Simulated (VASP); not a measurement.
# Ti3Al4N4 (an interface model) in VASP: single point with PBE

Aim: the single point of Ti3Al4N4 (an interface model) with PBE.

Program: VASP 6.6.1. These are calculated values, not measurements. Logs are shortened: lines on timing, memory, paths and dates and some standing lists are left out, and cuts for length are marked.

## 1. The cell of the first run

The cell holds layers of an interface, 11 atoms: a = 3.003 Å, b = 3.003 Å, c = 27.877 Å, α = 90.00°, β = 90.00°, γ = 120.00°.

## 2. Single point, PBE

INCAR

```
SYSTEM = Ti3Al4N4
PREC     = Accurate       ! precision mode
ENCUT    = 520            ! plane-wave cutoff, eV
EDIFF    = 1E-6           ! SCF threshold, eV
ISMEAR   = 1              ! smearing method
SIGMA    = 0.1            ! smearing width, eV
LREAL    = .FALSE.        ! projectors in reciprocal space
LASPH    = .TRUE.         ! aspherical terms in the spheres
NELM     = 120            ! most SCF steps
ALGO     = Normal         ! electronic algorithm
ISIF     = 2              ! what is computed and relaxed
LWAVE    = .FALSE.        ! write WAVECAR
LCHARG   = .FALSE.        ! write CHGCAR
LDIPOL   = .TRUE.       
IDIPOL   = 3            
DIPOL    = 0.5 0.5 0.454
GGA      = PE             ! functional
NBANDS   = 45             ! bands
GGA_COMPAT= .FALSE.      
NELMDL   = -8
```

KPOINTS

```
Automatic mesh
0
G
  21 21 1
  0 0 0
```

POSCAR

```
Ti3Al4N4
1.0
    3.0028735734      0.0000000291      0.0000000000
   -1.5014368119      2.6005647843      0.0000000000
    0.0000000000      0.0000000000     27.8770683459
N Ti Al
4 3 4
Direct
    0.3333333333      0.6666666667      0.2152306665
    0.0000000000      0.0000000000      0.2980868169
    0.6666666667      0.3333333333      0.3830528642
    0.3333333333      0.6666666667      0.4668846672
    0.6666666667      0.3333333333      0.2428774302
    0.3333333333      0.6666666667      0.3388039106
    0.0000000000      0.0000000000      0.4291876893
    0.3333333333      0.6666666667      0.5337288213
    1.0000000000      0.0000000000      0.6128944477
    0.6666666667      0.3333333333      0.6936301957
    0.3333333333      0.6666666667      0.7752677870
```

Potentials or basis: VASP PAW PBE potentials, release 64 (N, Ti_sv, Al).

Started as:

```
$ cat potpaw_PBE.64/N/POTCAR potpaw_PBE.64/Ti_sv/POTCAR potpaw_PBE.64/Al/POTCAR > POTCAR
$ mpirun -np 1 vasp_std > vasp.out
```

OUTCAR:

```text
SYSTEM = Ti3Al4N4
   PREC = Accurate
   ENCUT = 520
   EDIFF = 1E-6
   ISMEAR = 1
   LREAL = .FALSE.
   LASPH = .TRUE.
   NELM = 120
   ISIF = 2
   GGA = PE
   NELMDL = -8

 ion  position               nearest neighbor table
   1  0.333  0.667  0.215-   5 1.90   5 1.90   5 1.90
   2  0.000  0.000  0.298-   6 2.07   6 2.07   6 2.07   5 2.32   5 2.32   5 2.32
   3  0.667  0.333  0.383-   6 2.13   6 2.13   6 2.13   7 2.16   7 2.16   7 2.16
   4  0.333  0.667  0.467-   8 1.86   7 2.03   7 2.03   7 2.03
   5  0.667  0.333  0.243-   1 1.90   1 1.90   1 1.90   2 2.32   2 2.32   2 2.32
   6  0.333  0.667  0.339-   2 2.07   2 2.07   2 2.07   3 2.13   3 2.13   3 2.13
   7  0.000  0.000  0.429-   4 2.03   4 2.03   4 2.03   3 2.16   3 2.16   3 2.16
   8  0.333  0.667  0.534-   4 1.86   9 2.81   9 2.81   9 2.81
   9  0.000  0.000  0.613-   8 2.81   8 2.81   8 2.81  10 2.84  10 2.84  10 2.84
  10  0.667  0.333  0.694-   9 2.84   9 2.84   9 2.84  11 2.86  11 2.86  11 2.86
  11  0.333  0.667  0.775-  10 2.86  10 2.86  10 2.86

  LATTYP: Found a hexagonal cell.
 ALAT       =     3.0028735734
 C/A-ratio  =     9.2834638770

  Lattice vectors:

 A1 = (   3.0028735734,   0.0000000291,   0.0000000000)
 A2 = (  -1.5014368119,   2.6005647843,   0.0000000000)
 A3 = (   0.0000000000,   0.0000000000,  27.8770683459)

Analysis of symmetry for initial positions (statically):
=====================================================================
 Subroutine PRICEL returns:
 Original cell was already a primitive cell.

 Routine SETGRP: Setting up the symmetry group for a
 hexagonal supercell.

 Subroutine GETGRP returns: Found  6 space group operations
 (whereof  6 operations were pure point group operations)
 out of a pool of 24 trial point group operations.

The static configuration has the point symmetry C_3v.

Analysis of symmetry for dynamics (positions and initial velocities):
=====================================================================
 Subroutine PRICEL returns:
 Original cell was already a primitive cell.

 Routine SETGRP: Setting up the symmetry group for a
 hexagonal supercell.

 Subroutine GETGRP returns: Found  6 space group operations
 (whereof  6 operations were pure point group operations)
 out of a pool of 24 trial point group operations.

The dynamic configuration has the point symmetry C_3v.

 Subroutine INISYM returns: Found  6 space group operations
 (whereof  6 operations are pure point group operations),
 and found     1 'primitive' translations

----------------------------------------------------------------------------------------

                                     Primitive cell

  volume of cell :     217.6967

  direct lattice vectors                    reciprocal lattice vectors
     3.002873573  0.000000029  0.000000000     0.333014351  0.192265930  0.000000000
    -1.501436812  2.600564784  0.000000000    -0.000000004  0.384531853  0.000000000
     0.000000000  0.000000000 27.877068346     0.000000000  0.000000000  0.035871778

  length of vectors
     3.002873573  3.002873573 27.877068346     0.384531853  0.384531853  0.035871778

  position of ions in fractional coordinates (direct lattice)
     0.333333333  0.666666667  0.215230666
     0.000000000  0.000000000  0.298086817
     0.666666667  0.333333333  0.383052864
     0.333333333  0.666666667  0.466884667
     0.666666667  0.333333333  0.242877430
     0.333333333  0.666666667  0.338803911
     0.000000000  0.000000000  0.429187689
     0.333333333  0.666666667  0.533728821
     0.000000000  0.000000000  0.612894448
     0.666666667  0.333333333  0.693630196
     0.333333333  0.666666667  0.775267787

  ion indices of the primitive-cell ions
   primitive index   ion index
                 1           1
                 2           2
                 3           3
                 4           4
                 5           5
                 6           6
                 7           7
                 8           8
                 9           9
                10          10
                11          11

----------------------------------------------------------------------------------------

 KPOINTS: Automatic mesh

Automatic generation of k-mesh.
 Grid dimensions read from file:
 generate k-points for:   21   21    1

 Generating k-lattice:

  Cartesian coordinates                     Fractional coordinates (reciprocal lattice)
     0.015857826  0.009155520  0.000000000     0.047619048  0.000000000  0.000000000
    -0.000000000  0.018311041  0.000000000    -0.000000000  0.047619048  0.000000000
     0.000000000  0.000000000  0.035871778     0.000000000  0.000000000  1.000000000

  Length of vectors
     0.018311041  0.018311041  0.035871778

  Shift w.r.t. Gamma in fractional coordinates (k-lattice)
     0.000000000  0.000000000  0.000000000

 Subroutine IBZKPT returns following result:
 ===========================================

 Found     48 irreducible k-points:

 Following reciprocal coordinates:
            Coordinates               Weight
  0.000000  0.000000  0.000000      1.000000
  0.047619  0.000000  0.000000      6.000000
  0.095238  0.000000  0.000000      6.000000
  0.142857  0.000000  0.000000      6.000000
  0.190476  0.000000  0.000000      6.000000
  0.238095  0.000000  0.000000      6.000000
[... 16 lines left out ...]
  0.142857  0.095238  0.000000     12.000000
  0.190476  0.095238  0.000000     12.000000
 [... further k-points ...]
   k-points           NKPTS =     48   k-points in BZ     NKDIM =     48   number of bands    NBANDS=     45
   number of dos      NEDOS =    301   number of ions     NIONS =     11
   total plane-waves  NPLWV = 120960
   dimension x,y,z NGX =    24 NGY =   24 NGZ =  210
   dimension x,y,z NGXF=    48 NGYF=   48 NGZF=  420
   ions per type =               4   3   4
   NGX,Y,Z   is equivalent  to a cutoff of  13.29, 13.29, 12.52 a.u.
   NGXF,Y,Z  is equivalent  to a cutoff of  26.57, 26.57, 25.05 a.u.
 SYSTEM =  Ti3Al4N4
   PREC   = accura    normal or accurate (medium, high low for compatibility)
   ISTART =      0    job   : 0-new  1-cont  2-samecut
   ICHARG =      2    charge: 1-file 2-atom 10-const
   ISPIN  =      1    spin polarized calculation?
   LNONCOLLINEAR =      F non collinear calculations
   LSORBIT =      F    spin-orbit coupling
   LASPH  =      T    aspherical Exc in radial PAW
   ENCUT  =  520.0 eV  38.22 Ry    6.18 a.u.   5.58  5.58 51.83*2*pi/ulx,y,z
   NELM   =    120;   NELMIN=  2; NELMDL= -8     # of ELM steps
   EDIFF  = 0.1E-05   stopping-criterion for ELM
   LREAL  =      F    real-space projection
   EDIFFG = 0.1E-04   stopping-criterion for IOM
   NSW    =      0    number of steps for IOM
   IBRION =     -1    ionic relax: 0-MD 1-quasi-New 2-CG
   NFREE  =      0    steps in history (QN), initial steepest desc. (CG)
   ISIF   =      2    stress and relaxation
   ISYM   =      2    0-nonsym 1-usesym 2-fastsym
   POTIM  = 0.5000    time-step for ionic-motion
   TEBEG  =    0.0;   TEEND  =   0.0 temperature during run
   PSTRESS=    0.0 pullay stress
   NELECT =      68.0000    total number of electrons
   NUPDOWN=      -1.0000    fix difference up-down
   EMIN   =  10.00;   EMAX   =-10.00  energy-range for DOS
   EFERMI =   0.00;   METHOD = LEGACY
   ISMEAR =     1;   SIGMA  =   0.10  broadening in eV -4-tet -1-fermi 0-gaus
   EFERMI_NEDOS =   21; number of points for ismear=-14 and -15
   IALGO  =     38    algorithm
   IMIX   =      4    mixing-type and parameters
     AMIX     =   0.40;   BMIX     =  1.00
     AMIX_MAG =   1.60;   BMIX_MAG =  1.00
  volume/ion in A,a.u.               =      19.79       133.55
  Fermi-wavevector in a.u.,A,eV,Ry     =   1.110778  2.099066 16.787240  1.233827
  Thomas-Fermi vector in A             =   2.247333
   LORBIT       =      0    0 simple, 1 ext, 2 COOP (PROOUT), +10 PAW based schemes
   GGA     = PE    functional components
   LHFCALC =     F    Hartree Fock is set to
   AEXX    =    0.0000 exact exchange contribution
   IVDW    =     0    specifies the selected vdW correction
   LEPSILON=     F    determine dielectric tensor
   LRPA    =     F    only Hartree local field effects (RPA)
 non-spin polarized calculation
 Methfessel and Paxton  Order N= 1 SIGMA  =   0.10
  energy-cutoff  :      520.00
  volume of cell :      217.70
 maximum number of plane-waves:      5947
 NGX is ok and might be reduce to    24
   NGX = 11   NGY = 11   NGZ =103

 dipolmoment           0.000000      0.000000      0.015782 electrons x Angstroem

 number of electron      68.0000009 magnetization

 dipolmoment           0.000000      0.000000     -0.108905 electrons x Angstroem

 Free energy of the ion-electron system (eV)
  ---------------------------------------------------
  ext. energy  EPLUGINS =         0.00000000
  ---------------------------------------------------
  free energy    TOTEN  =       -81.19639560 eV

  energy without entropy =      -81.19773219  energy(sigma->0) =      -81.19684113

 E-fermi :   3.1623     XC(G=0):  -7.6772

 val. band max:        3.1598209927   @ k =   0.2381   0.0000   0.0000
 cond. band min:       3.1812017809   @ k =   0.3810   0.1905   0.0000
 fundamental gap:      0.0213807882
 Fermi energy:         3.1622726927

 k-point     1 :       0.0000    0.0000    0.0000
  band No.  band energies     occupation
      1     -54.7859      2.00000
      2     -54.6163      2.00000
      3     -53.7184      2.00000
      4     -31.1573      2.00000
      5     -30.8472      2.00000
      6     -30.8353      2.00000
[... 37 lines left out ...]
     44       6.3366      0.00000
     45       6.7136      0.00000

 k-point     2 :       0.0476    0.0000    0.0000
  band No.  band energies     occupation
      1     -54.7845      2.00000
      2     -54.6150      2.00000
      3     -53.7169      2.00000
      4     -31.1540      2.00000
      5     -30.8578      2.00000
      6     -30.8377      2.00000
[... 37 lines left out ...]
     44       6.3566      0.00000
     45       6.8058      0.00000

 k-point     3 :       0.0952    0.0000    0.0000
  band No.  band energies     occupation
      1     -54.7804      2.00000
      2     -54.6111      2.00000
      3     -53.7126      2.00000
      4     -31.1443      2.00000
      5     -30.8887      2.00000
      6     -30.8445      2.00000
[... 37 lines left out ...]
     44       6.4086      0.00000
     45       6.9433      0.00000

 k-point     4 :       0.1429    0.0000    0.0000
  band No.  band energies     occupation
      1     -54.7739      2.00000
      2     -54.6049      2.00000
      3     -53.7058      2.00000
      4     -31.1293      2.00000
      5     -30.9369      2.00000
      6     -30.8552      2.00000
[... 901 lines left out ...]
     44       6.6976      0.00000
     45       7.0708      0.00000

 k-point    23 :       0.1429    0.0952    0.0000
  band No.  band energies     occupation
      1     -54.7622      2.00000
      2     -54.5940      2.00000
      3     -53.6937      2.00000
      4     -31.1045      2.00000
      5     -31.0141      2.00000
      6     -30.8853      2.00000
[... 37 lines left out ...]
     44       6.7463      0.00000
     45       6.9209      0.00000

 k-point    24 :       0.1905    0.0952    0.0000
  band No.  band energies     occupation
      1     -54.7533      2.00000
      2     -54.5855      2.00000
      3     -53.6844      2.00000
      4     -31.0979      2.00000
      5     -31.0634      2.00000
      6     -30.9095      2.00000
[... 37 lines left out ...]
     44       6.3124      0.00000
     45       6.3935      0.00000

 [... further k-points ...]

------------------------ aborting loop because EDIFF is reached ----------------------------------------

 vacuum level on the upper side and lower side of the slab       (xc-potential included)        -1.839         0.862

  FORCE on cell =-STRESS in cart. coord.  units (eV):
  Direction    XX          YY          ZZ          XY          YZ          ZX
  --------------------------------------------------------------------------------------
  -------------------------------------------------------------------------------------
  Total       -0.5038828     -0.5038828      0.4160779     -0.0000000      0.0000000     -0.0000000
  in kB       -3.7084143     -3.7084143      3.0621993     -0.0000000      0.0000000     -0.0000000
  external PRESSURE =      -1.4515431 kB  Pullay stress =       0.0000000 kB

 VOLUME and BASIS-vectors are now :
 -----------------------------------------------------------------------------
  energy-cutoff  :      520.00
  volume of cell :      217.70
      direct lattice vectors                 reciprocal lattice vectors
     3.002873573  0.000000029  0.000000000     0.333014351  0.192265930  0.000000000
    -1.501436812  2.600564784  0.000000000    -0.000000004  0.384531853  0.000000000
     0.000000000  0.000000000 27.877068346     0.000000000  0.000000000  0.035871778

 POSITION                                       TOTAL-FORCE (eV/Angst)
 -----------------------------------------------------------------------------------
     -0.00000      1.73371      6.00000         0.000000      0.000000     -0.055229
      0.00000      0.00000      8.30979        -0.000000      0.000000     -0.031050
      1.50144      0.86685     10.67839        -0.000000      0.000000     -0.000789
     -0.00000      1.73371     13.01538        -0.000000     -0.000000      0.011008
      1.50144      0.86685      6.77071         0.000000     -0.000000      0.052562
     -0.00000      1.73371      9.44486        -0.000000      0.000000      0.004090
      0.00000      0.00000     11.96449        -0.000000     -0.000000      0.003474
     -0.00000      1.73371     14.87879        -0.000000      0.000000     -0.019800
      0.00000      0.00000     17.08570        -0.000000      0.000000     -0.006697
      1.50144      0.86685     19.33638        -0.000000      0.000000      0.004455
     -0.00000      1.73371     21.61219        -0.000000      0.000000      0.037977
 -----------------------------------------------------------------------------------
    total drift:                               -0.000000     -0.000000      0.000576

  FREE ENERGIE OF THE ION-ELECTRON SYSTEM (eV)
  ---------------------------------------------------
  free  energy   TOTEN  =       -81.1963955960 eV

  energy  without entropy=      -81.1977321869  energy(sigma->0) =      -81.19684113

 vacuum level on the upper side and lower side of the slab         6.817         9.572
```

It took 53 min on 1 thread of Oxide Virtual Turin-like, shared host; peak memory 0.57 GiB.

Results:

```
Free energy            : -81.1964 eV
Largest force          : 0.055 eV/Å
Band gap on the k mesh : zero (bands 34 and 35 overlap by 1.28 eV)
```

Forces on the atoms (eV/Å):
```
N    0.000  0.000 -0.055
N    0.000  0.000 -0.031
N    0.000  0.000 -0.001
N    0.000  0.000  0.011
Ti   0.000  0.000  0.053
Ti   0.000  0.000  0.004
Ti   0.000  0.000  0.003
Al   0.000  0.000 -0.020
Al   0.000  0.000 -0.007
Al   0.000  0.000  0.004
Al   0.000  0.000  0.038
```

Levels at points of the mesh, in eV from the Fermi level:
```csv
k point,band 32,band 33,band 34,band 35,band 36,band 37
"(0.00, 0.00, 0.00)",-1.20,-0.98,0.19,0.19,0.78,1.14
```

The gap in the log of VASP goes by the Fermi energy; the results here count the filled bands.